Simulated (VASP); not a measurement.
A run of VASP 6.6.1:

Contents of INCAR:

```
ALGO = Normal
EDIFF = 1E-7
EDIFFG = -0.01
ENCUT = 500
GGA = CA
GGA_COMPAT = F
IBRION = 2
ISIF = 3
ISMEAR = -1
LASPH = T
LCHARG = F
LREAL = F
LWAVE = F
NELM = 120
NELMIN = 4
NSW = 80
PREC = Accurate
SIGMA = 0.1
```

The input KPOINTS:

```
k-points
0
Gamma
  3 3 3
```

File POSCAR:

```
K3Pd
1.0
    5.4450130000      0.0000000000      0.0000000000
    0.0000000000      5.4450130000      0.0000000000
    0.0000000000      0.0000000000      5.4450130000
K Pd
3 1
Direct
    0.5000000000      0.5000000000      0.0000000000
    0.5000000000      0.0000000000      0.5000000000
    0.0000000000      0.5000000000      0.5000000000
    0.0000000000      0.0000000000      0.0000000000
```

Potentials or basis: VASP PAW LDA potentials, release 64 (K_sv, Pd).

Launch:

```console
$ cat potpaw_LDA.64/K_sv/POTCAR potpaw_LDA.64/Pd/POTCAR > POTCAR
$ mpirun -np 1 vasp_std > vasp.out
```

Hardware: 1 thread of Intel(R) Xeon(R) Processor (Emerald Rapids), with other jobs on the host.

Problem. Estimate the wall time of this run.

Solution. Wall time 120 s on 1 thread of Intel(R) Xeon(R) Processor (Emerald Rapids) (shared host), peak memory 0.2 GiB. Counts: scf iterations 78, k points 4, ion steps 6.
